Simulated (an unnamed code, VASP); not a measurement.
**Ta2N in VASP and in the unnamed code**

The input INCAR:

```
PREC     = Accurate       # precision mode
ENCUT    = 520            # plane-wave cutoff, eV
EDIFF    = 1E-6           # SCF threshold, eV
ISMEAR   = 0              # smearing method
SIGMA    = 0.15           # smearing width, eV
LREAL    = F              # projectors in reciprocal space
LASPH    = T              # aspherical terms in the spheres
NELM     = 100            # most SCF steps
ALGO     = Normal         # electronic algorithm
ISIF     = 2              # what is computed and relaxed
LWAVE    = F              # write WAVECAR
LCHARG   = F              # write CHGCAR
GGA      = CA             # functional
NBANDS   = 20             # bands
```

Contents of KPOINTS:

```
Automatic mesh
0
Gamma
  18 18 10
```

The input POSCAR:

```
Ta2N
1.0
    3.0618406011      0.0000000000      0.0000000000
   -1.5309203006      2.6516317429      0.0000000000
    0.0000000000      0.0000000000      4.7871626750
Ta N
2 1
Direct
    0.6666666667      0.3333333333      0.7466885012
    0.3333333333      0.6666666667      0.2533114988
    0.0000000000      0.0000000000      0.0000000000
```

Input for the unnamed code:

```yaml
crystal:
  lattice:
    - [3.0618406011, 0.0, 0.0]
    - [-1.5309203006, 2.6516317429, 0.0]
    - [0.0, 0.0, 4.787162675]
  atoms:
    - { symbol: Ta, position: [0.6666666667, 0.3333333333, 0.7466885012] }
    - { symbol: Ta, position: [0.3333333333, 0.6666666667, 0.2533114988] }
    - { symbol: "N", position: [0.0, 0.0, 0.0] }
basis:
  ecutwfc: 520.0
kpoints:
  mp_grid: { grid: [18, 18, 10] }
hamiltonian:
  xc: lda
  pseudopotentials: { kind: paw, paw: { folder: soft_1 } }
scf:
  occupations: { method: gaussian, width: 0.15 }
output:
  forces: true
  stress: true
  eigenvalues: true
```

Alike in both runs: task single point; functional LDA; k mesh 18 × 18 × 10; occupations gaussian, width 0.15 eV; no spin polarisation.

|  | VASP | unnamed code |
| --- | --- | --- |
| version | VASP 6.6.1 | unnamed code |
| potentials or method | VASP PAW LDA potentials, release 64 (Ta_pv, N), cutoff 520 eV | scalar-relativistic, plane waves, PAW |
| valence electrons in the cell | 27 | 31 |

|  | VASP | unnamed code | unnamed code less VASP |
| --- | --- | --- | --- |
| gap on the k mesh at the Fermi level (eV) | none | none | - |
| pressure (GPa) | 1.6 | 0.0 | -1.57 |
| traceless stress, the component that is largest in VASP (GPa) | -0.10 | 0.01 | +0.105 |
| rms of the force components (eV/Å) | 0.031 | 0.008 | -0.0237 |

LDA's correlation is that of Perdew and Zunger in VASP and of Perdew and Wang (1992) in the unnamed code. Atom by atom the forces differ by 0.024 eV/Å (rms over components). A gap of «none» marks a metal or a gap that the smearing closes. VASP's potentials hold 27 valence electrons a cell and the unnamed code's 31, so a difference there can come from the potentials and not from the codes.

Neither program's run includes spin-orbit coupling.

Cost of the runs:

- unnamed code: 14 s of wall time on 2 threads of an Arm Neoverse N1, started by `dft run input.yaml --threads 2 --pin off --max-ram 4096MiB --backend cpu --events-out ev --progress --plain --runs-dir out`.

Each time is that of a single run on a shared host, so it is rough. A time includes anything else that the run computed. The unnamed code was a development build. These times show the scale of the cost.
